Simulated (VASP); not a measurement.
# TmHOs (P4/mmm) in VASP: single point with PBE

Aim: the single point of TmHOs with PBE.

All numbers are computed with VASP 6.6.1; they aren't measurements. Logs are shortened: lines on timing, memory, paths and dates and some standing lists are left out, and cuts for length are marked.

## Step 1: The cell of the first run

The structure is tetragonal, space group P4/mmm (No. 123). The conventional cell has a = 3.352 Å, b = 3.352 Å, c = 3.659 Å, α = 90.00°, β = 90.00°, γ = 90.00°. Tm (site symmetry 4/mmm) has 4 H at 2.37 Å and 8 Os at 2.99 Å within 3.1 Å. H (site symmetry 4/mmm) has 2 Os at 1.83 Å and 4 Tm at 2.37 Å within 2.4 Å. Os (site symmetry 4/mmm) has 2 H at 1.83 Å within 2.4 Å.

The cell was generated, and may not be a known phase.

## Step 2: Single point, PBE, collinear spin

Input file INCAR:

```
PREC = Accurate
ENCUT = 520
EDIFF = 1E-6
ISMEAR = 0
SIGMA = 0.1
LREAL = False
LASPH = True
NELM = 150
ALGO = Normal
ISIF = 2
LWAVE = False
LCHARG = False
ISPIN = 2
MAGMOM = 0 0 1
LORBIT = 11
LMAXMIX = 6
GGA = PE
NBANDS = 27
```

Input file KPOINTS:

```
Automatic mesh
0
Gamma
  6 6 6
```

Input file POSCAR:

```
TmHOs
1.0
    3.3519023045      0.0000000000      0.0000000000
    0.0000000000      3.3519023045      0.0000000000
    0.0000000000      0.0000000000      3.6593881176
Tm H Os
1 1 1
Direct
    0.5000000000      0.5000000000      0.5000000000
    0.0000000000      0.0000000000      0.5000000000
    0.0000000000      0.0000000000      0.0000000000
```

Potentials or basis: VASP PAW PBE potentials, release 64 (Tm, H, Os).

Started as:

```sh
$ cat potpaw_PBE.64/Tm/POTCAR potpaw_PBE.64/H/POTCAR potpaw_PBE.64/Os/POTCAR > POTCAR
$ mpirun -np 1 vasp_std > vasp.out
```

OUTCAR:

```text
PREC = Accurate
   ENCUT = 520
   EDIFF = 1E-6
   ISMEAR = 0
   LREAL = False
   LASPH = True
   NELM = 150
   ISIF = 2
   ISPIN = 2
   LORBIT = 11
   GGA = PE

 ion  position               nearest neighbor table
   1  0.500  0.500  0.500-   3 2.99   3 2.99   3 2.99   3 2.99   3 2.99   3 2.99   3 2.99   3 2.99

   2  0.000  0.000  0.500-   3 1.83   3 1.83
   3  0.000  0.000  0.000-   2 1.83   2 1.83   1 2.99   1 2.99   1 2.99   1 2.99   1 2.99   1 2.99
                             1 2.99   1 2.99

  LATTYP: Found a simple tetragonal cell.
 ALAT       =     3.3519023045
 C/A-ratio  =     1.0917347181

  Lattice vectors:

 A1 = (   3.3519023045,   0.0000000000,   0.0000000000)
 A2 = (   0.0000000000,   3.3519023045,   0.0000000000)
 A3 = (   0.0000000000,   0.0000000000,   3.6593881176)

Analysis of symmetry for initial positions (statically):
=====================================================================
 Subroutine PRICEL returns:
 Original cell was already a primitive cell.

 Routine SETGRP: Setting up the symmetry group for a
 simple tetragonal supercell.

 Subroutine GETGRP returns: Found 16 space group operations
 (whereof 16 operations were pure point group operations)
 out of a pool of 16 trial point group operations.

The static configuration has the point symmetry D_4h.

Analysis of symmetry for dynamics (positions and initial velocities):
=====================================================================
 Subroutine PRICEL returns:
 Original cell was already a primitive cell.

 Routine SETGRP: Setting up the symmetry group for a
 simple tetragonal supercell.

 Subroutine GETGRP returns: Found 16 space group operations
 (whereof 16 operations were pure point group operations)
 out of a pool of 16 trial point group operations.

The dynamic configuration has the point symmetry D_4h.

Analysis of structural, dynamic, and magnetic symmetry:
=====================================================================
 Subroutine PRICEL returns:
 Original cell was already a primitive cell.

 Routine SETGRP: Setting up the symmetry group for a
 simple tetragonal supercell.

 Subroutine GETGRP returns: Found 16 space group operations
 (whereof 16 operations were pure point group operations)
 out of a pool of 16 trial point group operations.

The overall configuration has the point symmetry D_4h.

 Subroutine INISYM returns: Found 16 space group operations
 (whereof 16 operations are pure point group operations),
 and found     1 'primitive' translations

----------------------------------------------------------------------------------------

                                     Primitive cell

  volume of cell :      41.1141

  direct lattice vectors                    reciprocal lattice vectors
     3.351902304  0.000000000  0.000000000     0.298338051  0.000000000  0.000000000
     0.000000000  3.351902304  0.000000000     0.000000000  0.298338051  0.000000000
     0.000000000  0.000000000  3.659388118     0.000000000  0.000000000  0.273269729

  length of vectors
     3.351902304  3.351902304  3.659388118     0.298338051  0.298338051  0.273269729

  position of ions in fractional coordinates (direct lattice)
     0.500000000  0.500000000  0.500000000
     0.000000000  0.000000000  0.500000000
     0.000000000  0.000000000  0.000000000

  ion indices of the primitive-cell ions
   primitive index   ion index
                 1           1
                 2           2
                 3           3

----------------------------------------------------------------------------------------

 KPOINTS: Automatic mesh

Automatic generation of k-mesh.
 Grid dimensions read from file:
 generate k-points for:    6    6    6

 Generating k-lattice:

  Cartesian coordinates                     Fractional coordinates (reciprocal lattice)
     0.049723008  0.000000000  0.000000000     0.166666667  0.000000000  0.000000000
     0.000000000  0.049723008  0.000000000     0.000000000  0.166666667  0.000000000
     0.000000000  0.000000000  0.045544955     0.000000000  0.000000000  0.166666667

  Length of vectors
     0.049723008  0.049723008  0.045544955

  Shift w.r.t. Gamma in fractional coordinates (k-lattice)
     0.000000000  0.000000000  0.000000000

 Subroutine IBZKPT returns following result:
 ===========================================

 Found     40 irreducible k-points:

 Following reciprocal coordinates:
            Coordinates               Weight
  0.000000  0.000000  0.000000      1.000000
  0.166667  0.000000  0.000000      4.000000
  0.333333  0.000000  0.000000      4.000000
  0.500000  0.000000  0.000000      2.000000
  0.166667  0.166667  0.000000      4.000000
  0.333333  0.166667  0.000000      8.000000
[... 16 lines left out ...]
  0.333333  0.000000  0.333333      8.000000
  0.500000  0.000000  0.333333      4.000000
 [... further k-points ...]
   k-points           NKPTS =     40   k-points in BZ     NKDIM =     40   number of bands    NBANDS=     27
   number of dos      NEDOS =    301   number of ions     NIONS =      3
   total plane-waves  NPLWV =  21952
   dimension x,y,z NGX =    28 NGY =   28 NGZ =   28
   dimension x,y,z NGXF=    56 NGYF=   56 NGZF=   56
   ions per type =               1   1   1
   NGX,Y,Z   is equivalent  to a cutoff of  13.89, 13.89, 12.72 a.u.
   NGXF,Y,Z  is equivalent  to a cutoff of  27.77, 27.77, 25.44 a.u.
 SYSTEM =  unknown system
   PREC   = accura    normal or accurate (medium, high low for compatibility)
   ISTART =      0    job   : 0-new  1-cont  2-samecut
   ICHARG =      2    charge: 1-file 2-atom 10-const
   ISPIN  =      2    spin polarized calculation?
   LNONCOLLINEAR =      F non collinear calculations
   LSORBIT =      F    spin-orbit coupling
   LASPH  =      T    aspherical Exc in radial PAW
   ENCUT  =  520.0 eV  38.22 Ry    6.18 a.u.   6.23  6.23  6.80*2*pi/ulx,y,z
   NELM   =    150;   NELMIN=  2; NELMDL= -5     # of ELM steps
   EDIFF  = 0.1E-05   stopping-criterion for ELM
   LREAL  =      F    real-space projection
   EDIFFG = 0.1E-04   stopping-criterion for IOM
   NSW    =      0    number of steps for IOM
   IBRION =     -1    ionic relax: 0-MD 1-quasi-New 2-CG
   NFREE  =      0    steps in history (QN), initial steepest desc. (CG)
   ISIF   =      2    stress and relaxation
   ISYM   =      2    0-nonsym 1-usesym 2-fastsym
   POTIM  = 0.5000    time-step for ionic-motion
   TEBEG  =    0.0;   TEEND  =   0.0 temperature during run
   PSTRESS=    0.0 pullay stress
   NELECT =      32.0000    total number of electrons
   NUPDOWN=      -1.0000    fix difference up-down
   EMIN   =  10.00;   EMAX   =-10.00  energy-range for DOS
   EFERMI =   0.00;   METHOD = LEGACY
   ISMEAR =     0;   SIGMA  =   0.10  broadening in eV -4-tet -1-fermi 0-gaus
   EFERMI_NEDOS =   21; number of points for ismear=-14 and -15
   IALGO  =     38    algorithm
   IMIX   =      4    mixing-type and parameters
     AMIX     =   0.40;   BMIX     =  1.00
     AMIX_MAG =   1.60;   BMIX_MAG =  1.00
  volume/ion in A,a.u.               =      13.70        92.48
  Fermi-wavevector in a.u.,A,eV,Ry     =   1.505894  2.845727 30.854163  2.267717
  Thomas-Fermi vector in A             =   2.616683
   LORBIT       =     11    0 simple, 1 ext, 2 COOP (PROOUT), +10 PAW based schemes
   GGA     = PE    functional components
   LHFCALC =     F    Hartree Fock is set to
   AEXX    =    0.0000 exact exchange contribution
   IVDW    =     0    specifies the selected vdW correction
   LEPSILON=     F    determine dielectric tensor
   LRPA    =     F    only Hartree local field effects (RPA)
 spin polarized calculation
 Gauss-broadening in eV      SIGMA  =   0.10
  energy-cutoff  :      520.00
  volume of cell :       41.11
 maximum number of plane-waves:      1128
 NGX is ok and might be reduce to    28

 number of electron      32.0000003 magnetization       1.8093007

 Free energy of the ion-electron system (eV)
  ---------------------------------------------------
  ext. energy  EPLUGINS =         0.00000000
  ---------------------------------------------------
  free energy    TOTEN  =       -18.87123009 eV

  energy without entropy =      -18.82416197  energy(sigma->0) =      -18.84769603

 E-fermi :   4.4658     XC(G=0): -12.3035

 val. band max:        4.4572704255   @ k =   0.1667   0.1667   0.3333
 cond. band min:       4.4670463376   @ k =   0.1667   0.0000   0.5000
 fundamental gap:      0.0097759121
 Fermi energy:         4.4657570090

 spin component 1

 k-point     1 :       0.0000    0.0000    0.0000
  band No.  band energies     occupation
      1     -45.6537      1.00000
      2     -18.6014      1.00000
      3     -18.5929      1.00000
      4     -18.5929      1.00000
      5      -5.0426      1.00000
      6      -0.5237      1.00000
[... 19 lines left out ...]
     26      14.9340      0.00000
     27      18.2148      0.00000
[... 667 lines left out ...]
      5      -1.4405      1.00000
      6       0.7554      1.00000
[... 19 lines left out ...]
     26      16.4568      0.00000
     27      18.6416      0.00000

 [... further k-points ...]

 spin component 2

 k-point     1 :       0.0000    0.0000    0.0000
  band No.  band energies     occupation
      1     -44.9818      1.00000
      2     -18.1367      1.00000
      3     -18.1367      1.00000
      4     -18.1348      1.00000
      5      -5.0184      1.00000
      6      -0.4336      1.00000
[... 19 lines left out ...]
     26      15.0006      0.00000
     27      18.3428      0.00000
[... 667 lines left out ...]
      5      -1.3848      1.00000
      6       0.8686      1.00000
[... 19 lines left out ...]
     26      16.6393      0.00000
     27      18.7255      0.00000

 [... further k-points ...]

------------------------ aborting loop because EDIFF is reached ----------------------------------------

  FORCE on cell =-STRESS in cart. coord.  units (eV):
  Direction    XX          YY          ZZ          XY          YZ          ZX
  --------------------------------------------------------------------------------------
  -------------------------------------------------------------------------------------
  Total        0.4795156      0.4795156     -0.2854478      0.0000000      0.0000000      0.0000000
  in kB       18.6862480     18.6862480    -11.1236195      0.0000000      0.0000000      0.0000000
  external PRESSURE =       8.7496255 kB  Pullay stress =       0.0000000 kB

 VOLUME and BASIS-vectors are now :
 -----------------------------------------------------------------------------
  energy-cutoff  :      520.00
  volume of cell :       41.11
      direct lattice vectors                 reciprocal lattice vectors
     3.351902304  0.000000000  0.000000000     0.298338051  0.000000000  0.000000000
     0.000000000  3.351902304  0.000000000     0.000000000  0.298338051  0.000000000
     0.000000000  0.000000000  3.659388118     0.000000000  0.000000000  0.273269729

 POSITION                                       TOTAL-FORCE (eV/Angst)
 -----------------------------------------------------------------------------------
      1.67595      1.67595      1.82969         0.000000      0.000000      0.000000
      0.00000      0.00000      1.82969         0.000000      0.000000      0.000000
      0.00000      0.00000      0.00000         0.000000      0.000000      0.000000
 -----------------------------------------------------------------------------------
    total drift:                                0.000000      0.000000      0.000000

  FREE ENERGIE OF THE ION-ELECTRON SYSTEM (eV)
  ---------------------------------------------------
  free  energy   TOTEN  =       -18.8712300923 eV

  energy  without entropy=      -18.8241619744  energy(sigma->0) =      -18.84769603

 total charge

# of ion       s       p       d       f       tot
--------------------------------------------------
    1        2.169   6.048   0.608  12.333  21.158
    2        0.551   0.031   0.000   0.000   0.582
    3        0.626   0.381   6.160   0.000   7.166
--------------------------------------------------
tot          3.346   6.460   6.768  12.333  28.906

 magnetization (x)

# of ion       s       p       d       f       tot
--------------------------------------------------
    1        0.001  -0.016  -0.001   1.551   1.534
    2       -0.002  -0.000   0.000   0.000  -0.002
    3        0.004  -0.004   0.267   0.000   0.267
--------------------------------------------------
tot          0.003  -0.021   0.266   1.551   1.799
```

Wall time 3.1 min (1 thread of Intel Xeon 6975P-C (Granite Rapids), shared host); peak memory 0.27 GiB.

Results:

```yaml
Free_energy: -18.8712 eV
Pressure: 0.9 GPa
Net_moment: 1.81 μB per cell
Site_moments: Tm +1.53; H -0.00; Os +0.27 μB
Valence_electrons_inside_the_program's_atomic_spheres: Tm 21.16; H 0.58; Os 7.17
```

Levels at points of the mesh, in eV from the Fermi level:
Spin up:
```tsv
k point	band 15	band 16	band 17	band 18	band 19	band 20
(0.00, 0.00, 0.00)	-0.90	-0.90	-0.21	3.33	4.20	6.35
(0.50, 0.00, 0.00)	-0.85	-0.45	-0.04	1.45	1.61	2.36
(0.50, 0.50, 0.00)	-1.30	1.13	1.59	2.03	2.03	5.68
(0.00, 0.00, 0.50)	-0.59	-0.59	-0.43	0.32	1.14	3.93
(0.50, 0.00, 0.50)	-1.38	-1.35	-0.79	1.33	1.73	4.02
(0.50, 0.50, 0.50)	-1.33	-0.36	-0.11	-0.11	1.17	3.65
```
Spin down:
| k point | band 12 | band 13 | band 14 | band 15 | band 16 | band 17 | band 18 | band 19 |
| --- | --- | --- | --- | --- | --- | --- | --- | --- |
| (0.00, 0.00, 0.00) | -0.60 | -0.43 | -0.16 | -0.16 | -0.04 | 0.06 | 3.44 | 4.26 |
| (0.50, 0.00, 0.00) | -0.21 | -0.16 | 0.06 | 0.17 | 0.20 | 0.28 | 1.48 | 1.80 |
| (0.50, 0.50, 0.00) | -0.31 | -0.18 | -0.18 | 0.09 | 1.29 | 1.75 | 2.16 | 2.16 |
| (0.00, 0.00, 0.50) | -0.26 | -0.26 | 0.02 | 0.07 | 0.07 | 0.22 | 0.68 | 1.20 |
| (0.50, 0.00, 0.50) | -0.66 | -0.52 | -0.42 | -0.07 | -0.05 | -0.02 | 1.50 | 1.89 |
| (0.50, 0.50, 0.50) | -0.36 | -0.13 | -0.07 | -0.07 | -0.04 | -0.04 | 0.09 | 1.33 |

Caveat: the magnetic or orbital state may not be the lowest; spin-orbit coupling is left out, which moves the levels of the heavy elements; semilocal functionals describe open f shells poorly, which spoils levels, moments and volumes.
